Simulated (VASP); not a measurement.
# MoHSeS: single point with PBE+D3(BJ)

The system is MoHSeS, a slab with vacuum.

```
Mo S Se H
1.0
     3.17423    0.00000    0.00000
    -1.58711    2.74896    0.00000
     0.00000    0.00000   18.85934
Mo S Se H
1 1 1 1
Direct
  0.00000 0.00000 0.30747
  0.33333 0.66667 0.39022
  0.66667 0.33333 0.21210
  0.33333 0.83333 0.45904
```

* Program: VASP 6.6.1
* Task: single point
* Functional: PBE
* Dispersion: D3(BJ)
* Potentials or basis: VASP PAW PBE potentials, release 64 (Mo_sv, S, Se, H)
* Cutoff: 400 eV
* k mesh: 9 × 9 × 1
* Occupations: gaussian, width 0.1 eV
* Spin: collinear spin
* Starting moments: [0.0, 0.0, 0.0, 1.0] μB

```json
{
  "Largest force": "0.795 eV/Å",
  "Net moment": "0.00 μB per cell",
  "Valence electrons inside the program's atomic spheres": "Mo 12.44; S 3.75; Se 3.85; H 0.56",
  "Dispersion energy per atom": "-0.277 eV"
}
```

Forces on the atoms (eV/Å):
```
Mo   0.051 -0.672 -0.422
S   -0.101  0.413  0.308
Se  -0.083  0.241  0.152
H    0.134  0.017 -0.038
```

Levels at points of the mesh, in eV from the Fermi level:
Spin up:
| k point | band 11 | band 12 | band 13 | band 14 | band 15 | band 16 | band 17 | band 18 |
| --- | --- | --- | --- | --- | --- | --- | --- | --- |
| (0.00, 0.00, 0.00) | -2.29 | -0.87 | -0.84 | -0.02 | 0.11 | 1.57 | 2.82 | 3.06 |
Spin down:
```
           k point  band 11  band 12  band 13  band 14  band 15  band 16  band 17  band 18
(0.00, 0.00, 0.00)    -2.29    -0.87    -0.84    -0.02     0.11     1.57     2.82     3.06
```

Run time: 9.4 min on 1 thread of Oxide Virtual Turin-like Processor (shared host), peak memory 0.4 GiB.
